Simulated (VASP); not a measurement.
# Sc in VASP: single point with PBE

Aim: the single point of Sc with PBE.

Program: VASP 6.6.1. These are calculated values, not measurements. Logs are shortened: lines on timing, memory, paths and dates and some standing lists are left out, and cuts for length are marked.

### Step 1. The cell of the first run

The cell holds a sublattice, 1 atom: a = 3.538 Å, b = 3.538 Å, c = 5.117 Å, α = 110.23°, β = 110.23°, γ = 90.00°.

### Step 2. Single point, PBE

Contents of INCAR:

```
  ALGO = Normal
  EDIFF = 1E-6
  ENCUT = 400
  GGA = PE
  GGA_COMPAT = F
  ISIF = 2
  ISMEAR = 0
  LASPH = T
  LCHARG = T
  LELF = T
  LREAL = F
  LVHAR = T
  LWAVE = F
  NBANDS = 12
  NELM = 120
  PREC = Accurate
  SIGMA = 0.1
```

Contents of KPOINTS:

```
k-points
0
Gamma
  10 10 10
```

Contents of POSCAR:

```
Sc
1.0
    0.0000000000     -3.5382584052      0.0000000000
    3.5382584052      0.0000000000      0.0000000000
   -1.7691292026      1.7691292026      4.4632091491
Sc
1
Direct
    0.0000000000      0.0000000000      0.0000000000
```

Potentials or basis: VASP PAW PBE potentials, release 64 (Sc_sv).

Launch:

```
cat potpaw_PBE.64/Sc_sv/POTCAR > POTCAR
mpirun -np 1 vasp_std > vasp.out
```

OUTCAR:

```text
EDIFF = 1E-6
   ENCUT = 400
   GGA = PE
   ISIF = 2
   ISMEAR = 0
   LASPH = T
   LREAL = F
   NELM = 120
   PREC = Accurate

 ion  position               nearest neighbor table
   1  0.000  0.000  0.000-

  LATTYP: Found a body centered tetragonal cell.
 ALAT       =     3.5382584052
 C/A-ratio  =     2.5228282607

  Lattice vectors:

 A1 = (  -1.7691292026,  -1.7691292026,  -4.4632091491)
 A2 = (   1.7691292026,   1.7691292026,  -4.4632091491)
 A3 = (   1.7691292026,  -1.7691292026,   4.4632091491)

Analysis of symmetry for initial positions (statically):
=====================================================================
 Subroutine PRICEL returns:
 Original cell was already a primitive cell.

 Routine SETGRP: Setting up the symmetry group for a
 body centered tetragonal supercell.

 Subroutine GETGRP returns: Found 16 space group operations
 (whereof 16 operations were pure point group operations)
 out of a pool of 16 trial point group operations.

The static configuration has the point symmetry D_4h.

Analysis of symmetry for dynamics (positions and initial velocities):
=====================================================================
 Subroutine PRICEL returns:
 Original cell was already a primitive cell.

 Routine SETGRP: Setting up the symmetry group for a
 body centered tetragonal supercell.

 Subroutine GETGRP returns: Found 16 space group operations
 (whereof 16 operations were pure point group operations)
 out of a pool of 16 trial point group operations.

The dynamic configuration has the point symmetry D_4h.

 Subroutine INISYM returns: Found 16 space group operations
 (whereof 16 operations are pure point group operations),
 and found     1 'primitive' translations

----------------------------------------------------------------------------------------

                                     Primitive cell

  volume of cell :      55.8761

  direct lattice vectors                    reciprocal lattice vectors
     0.000000000 -3.538258405  0.000000000     0.000000000 -0.282624920  0.112027015
     3.538258405  0.000000000  0.000000000     0.282624920  0.000000000  0.112027015
    -1.769129203  1.769129203  4.463209149     0.000000000  0.000000000  0.224054031

  length of vectors
     3.538258405  3.538258405  5.116627032     0.304017923  0.304017923  0.224054031

  position of ions in fractional coordinates (direct lattice)
     0.000000000  0.000000000  0.000000000

  ion indices of the primitive-cell ions
   primitive index   ion index
                 1           1

----------------------------------------------------------------------------------------

 KPOINTS: k-points

Automatic generation of k-mesh.
 Grid dimensions read from file:
 generate k-points for:   10   10   10

 Generating k-lattice:

  Cartesian coordinates                     Fractional coordinates (reciprocal lattice)
     0.000000000 -0.028262492  0.011202702     0.100000000  0.000000000  0.000000000
     0.028262492  0.000000000  0.011202702     0.000000000  0.100000000  0.000000000
     0.000000000  0.000000000  0.022405403     0.000000000  0.000000000  0.100000000

  Length of vectors
     0.030401792  0.030401792  0.022405403

  Shift w.r.t. Gamma in fractional coordinates (k-lattice)
     0.000000000  0.000000000  0.000000000

 Subroutine IBZKPT returns following result:
 ===========================================

 Found    102 irreducible k-points:

 Following reciprocal coordinates:
            Coordinates               Weight
  0.000000  0.000000  0.000000      1.000000
  0.100000  0.000000  0.000000      8.000000
  0.200000  0.000000  0.000000      8.000000
  0.300000  0.000000  0.000000      8.000000
  0.400000  0.000000  0.000000      8.000000
  0.500000  0.000000  0.000000      4.000000
[... 16 lines left out ...]
  0.300000  0.300000  0.000000      8.000000
  0.400000  0.300000  0.000000     16.000000
 [... further k-points ...]
   k-points           NKPTS =    102   k-points in BZ     NKDIM =    102   number of bands    NBANDS=     12
   number of dos      NEDOS =    301   number of ions     NIONS =      1
   total plane-waves  NPLWV =  20736
   dimension x,y,z NGX =    24 NGY =   24 NGZ =   36
   dimension x,y,z NGXF=    48 NGYF=   48 NGZF=   72
   ions per type =               1
   NGX,Y,Z   is equivalent  to a cutoff of  11.28, 11.28, 11.70 a.u.
   NGXF,Y,Z  is equivalent  to a cutoff of  22.55, 22.55, 23.39 a.u.
 SYSTEM =  unknown system
   PREC   = accura    normal or accurate (medium, high low for compatibility)
   ISTART =      0    job   : 0-new  1-cont  2-samecut
   ICHARG =      2    charge: 1-file 2-atom 10-const
   ISPIN  =      1    spin polarized calculation?
   LNONCOLLINEAR =      F non collinear calculations
   LSORBIT =      F    spin-orbit coupling
   LASPH  =      T    aspherical Exc in radial PAW
   ENCUT  =  400.0 eV  29.40 Ry    5.42 a.u.   5.77  5.77  8.34*2*pi/ulx,y,z
   NELM   =    120;   NELMIN=  2; NELMDL= -5     # of ELM steps
   EDIFF  = 0.1E-05   stopping-criterion for ELM
   LREAL  =      F    real-space projection
   EDIFFG = 0.1E-04   stopping-criterion for IOM
   NSW    =      0    number of steps for IOM
   IBRION =     -1    ionic relax: 0-MD 1-quasi-New 2-CG
   NFREE  =      0    steps in history (QN), initial steepest desc. (CG)
   ISIF   =      2    stress and relaxation
   ISYM   =      2    0-nonsym 1-usesym 2-fastsym
   POTIM  = 0.5000    time-step for ionic-motion
   TEBEG  =    0.0;   TEEND  =   0.0 temperature during run
   PSTRESS=    0.0 pullay stress
   NELECT =      11.0000    total number of electrons
   NUPDOWN=      -1.0000    fix difference up-down
   EMIN   =  10.00;   EMAX   =-10.00  energy-range for DOS
   EFERMI =   0.00;   METHOD = LEGACY
   ISMEAR =     0;   SIGMA  =   0.10  broadening in eV -4-tet -1-fermi 0-gaus
   EFERMI_NEDOS =   21; number of points for ismear=-14 and -15
   IALGO  =     38    algorithm
   IMIX   =      4    mixing-type and parameters
     AMIX     =   0.40;   BMIX     =  1.00
     AMIX_MAG =   1.60;   BMIX_MAG =  1.00
  volume/ion in A,a.u.               =      55.88       377.07
  Fermi-wavevector in a.u.,A,eV,Ry     =   0.952351  1.799682 12.340104  0.906972
  Thomas-Fermi vector in A             =   2.080906
   LORBIT       =      0    0 simple, 1 ext, 2 COOP (PROOUT), +10 PAW based schemes
   GGA     = PE    functional components
   LHFCALC =     F    Hartree Fock is set to
   AEXX    =    0.0000 exact exchange contribution
   IVDW    =     0    specifies the selected vdW correction
   LEPSILON=     F    determine dielectric tensor
   LRPA    =     F    only Hartree local field effects (RPA)
 non-spin polarized calculation
 Gauss-broadening in eV      SIGMA  =   0.10
  energy-cutoff  :      400.00
  volume of cell :       55.88
 maximum number of plane-waves:      1039
   NGX = 11   NGY = 11   NGZ = 17

 number of electron      10.9999993 magnetization

 Free energy of the ion-electron system (eV)
  ---------------------------------------------------
  ext. energy  EPLUGINS =         0.00000000
  ---------------------------------------------------
  free energy    TOTEN  =        -4.38367260 eV

  energy without entropy =       -4.35793336  energy(sigma->0) =       -4.37080298

 E-fermi :   0.2111     XC(G=0):  -6.9403

 val. band max:        0.2072189902   @ k =   0.2000   0.0000   0.3000
 cond. band min:       0.2140344561   @ k =   0.3000   0.2000   0.1000
 fundamental gap:      0.0068154659
 Fermi energy:         0.2110538320

 k-point     1 :       0.0000    0.0000    0.0000
  band No.  band energies     occupation
      1     -50.7026      2.00000
      2     -29.4525      2.00000
      3     -29.1682      2.00000
      4     -29.1682      2.00000
      5      -3.2426      2.00000
      6       0.0722      1.95040
      7       0.2270      0.82155
      8       1.5318      0.00000
      9       1.5318      0.00000
     10       2.0798      0.00000
     11       4.3358      0.00000
     12       7.2609      0.00000

 k-point     2 :       0.1000    0.0000    0.0000
  band No.  band energies     occupation
      1     -50.7018      2.00000
      2     -29.4519      2.00000
      3     -29.1763      2.00000
      4     -29.1675      2.00000
      5      -3.0905      2.00000
      6       0.1198      1.80318
      7       0.2842      0.30122
      8       1.3817      0.00000
      9       1.5470      0.00000
     10       2.0091      0.00000
     11       4.3949      0.00000
     12       7.4825      0.00000

 k-point     3 :       0.2000    0.0000    0.0000
  band No.  band energies     occupation
      1     -50.7001      2.00000
      2     -29.4502      2.00000
      3     -29.1976      2.00000
      4     -29.1659      2.00000
      5      -2.6466      2.00000
      6       0.2060      1.05650
      7       0.4585      0.00047
      8       1.0828      0.00000
      9       1.5867      0.00000
     10       1.8333      0.00000
     11       4.4431      0.00000
     12       7.0010      0.00000

 k-point     4 :       0.3000    0.0000    0.0000
  band No.  band energies     occupation
      1     -50.6982      2.00000
      2     -29.4482      2.00000
      3     -29.2237      2.00000
      4     -29.1638      2.00000
      5      -1.9553      2.00000
      6       0.2645      0.45008
      7       0.5267      0.00001
      8       1.0162      0.00000
      9       1.6147      0.00000
     10       1.6532      0.00000
     11       4.3153      0.00000
     12       5.2315      0.00000

 k-point     5 :       0.4000    0.0000    0.0000
  band No.  band energies     occupation
      1     -50.6966      2.00000
      2     -29.4465      2.00000
      3     -29.2447      2.00000
      4     -29.1621      2.00000
      5      -1.1395      2.00000
      6       0.2187      0.91433
      7       0.4470      0.00085
      8       1.1900      0.00000
      9       1.4750      0.00000
     10       1.6809      0.00000
     11       3.6601      0.00000
     12       4.3195      0.00000
[... 228 lines left out ...]
      1     -50.6959      2.00000
      2     -29.4455      2.00000
      3     -29.2209      2.00000
      4     -29.1926      2.00000
      5      -1.5901      2.00000
      6       0.6680      0.00000
      7       0.7427      0.00000
      8       0.9316      0.00000
      9       1.1993      0.00000
     10       1.3622      0.00000
     11       5.8105      0.00000
     12       6.1138      0.00000

 k-point    22 :      -0.2000    0.2000    0.0000
  band No.  band energies     occupation
      1     -50.6978      2.00000
      2     -29.4476      2.00000
      3     -29.1956      2.00000
      4     -29.1943      2.00000
      5      -2.1990      2.00000
      6       0.5281      0.00001
      7       0.6505      0.00000
      8       1.0981      0.00000
      9       1.1385      0.00000
     10       1.5259      0.00000
     11       5.7571      0.00000
     12       7.5659      0.00000

 k-point    23 :       0.3000    0.3000    0.0000
  band No.  band energies     occupation
      1     -50.6940      2.00000
      2     -29.4437      2.00000
      3     -29.2189      2.00000
      4     -29.2179      2.00000
      5      -0.6134      2.00000
      6       0.3823      0.01544
      7       0.8987      0.00000
      8       1.1255      0.00000
      9       1.2419      0.00000
     10       1.3610      0.00000
     11       4.1405      0.00000
     12       5.2028      0.00000

 k-point    24 :       0.4000    0.3000    0.0000
  band No.  band energies     occupation
      1     -50.6924      2.00000
      2     -29.4418      2.00000
      3     -29.2391      2.00000
      4     -29.2163      2.00000
      5      -0.1587      2.00000
      6       0.2932      0.24519
      7       0.9395      0.00000
      8       1.0958      0.00000
      9       1.3002      0.00000
     10       1.9484      0.00000
     11       3.9171      0.00000
     12       4.4741      0.00000

 [... further k-points ...]

------------------------ aborting loop because EDIFF is reached ----------------------------------------

  FORCE on cell =-STRESS in cart. coord.  units (eV):
  Direction    XX          YY          ZZ          XY          YZ          ZX
  --------------------------------------------------------------------------------------
  -------------------------------------------------------------------------------------
  Total       -2.6379334     -2.6379334     -2.1151244      0.0000000      0.0000000      0.0000000
  in kB      -75.6394002    -75.6394002    -60.6485135      0.0000000      0.0000000      0.0000000
  external PRESSURE =     -70.6424380 kB  Pullay stress =       0.0000000 kB

 VOLUME and BASIS-vectors are now :
 -----------------------------------------------------------------------------
  energy-cutoff  :      400.00
  volume of cell :       55.88
      direct lattice vectors                 reciprocal lattice vectors
     0.000000000 -3.538258405  0.000000000     0.000000000 -0.282624920  0.112027015
     3.538258405  0.000000000  0.000000000     0.282624920  0.000000000  0.112027015
    -1.769129203  1.769129203  4.463209149     0.000000000  0.000000000  0.224054031

 POSITION                                       TOTAL-FORCE (eV/Angst)
 -----------------------------------------------------------------------------------
      0.00000      0.00000      0.00000         0.000000      0.000000      0.000000
 -----------------------------------------------------------------------------------
    total drift:                               -0.000000      0.000000      0.000000

  FREE ENERGIE OF THE ION-ELECTRON SYSTEM (eV)
  ---------------------------------------------------
  free  energy   TOTEN  =        -4.3836725994 eV

  energy  without entropy=       -4.3579333575  energy(sigma->0) =       -4.37080298
```

It took 57 s on 1 thread of Intel Xeon 8259CL, shared host; peak memory 0.18 GiB.

What came out:

```yaml
Free_energy: -4.3837 eV
Pressure: -7.1 GPa
Band_gap_on_the_k_mesh: zero (an odd number of electrons rules out a gap without spin polarisation)
```

Stress tensor (GPa, compression positive):
```
-7.56  0.00  0.00
 0.00 -7.56  0.00
 0.00  0.00 -6.06
```

Levels at points of the mesh, in eV from the Fermi level:
| k point | band 3 | band 4 | band 5 | band 6 | band 7 | band 8 |
| --- | --- | --- | --- | --- | --- | --- |
| (0.00, 0.00, 0.00) | -29.38 | -29.38 | -3.45 | -0.14 | 0.02 | 1.32 |
| (0.50, 0.00, 0.00) | -29.46 | -29.37 | -0.86 | -0.04 | 0.18 | 0.99 |
| (0.50, 0.50, 0.00) | -29.46 | -29.45 | -0.52 | 0.23 | 0.69 | 1.11 |
| (0.00, 0.00, 0.50) | -29.38 | -29.38 | -2.38 | -0.63 | -0.20 | 1.15 |
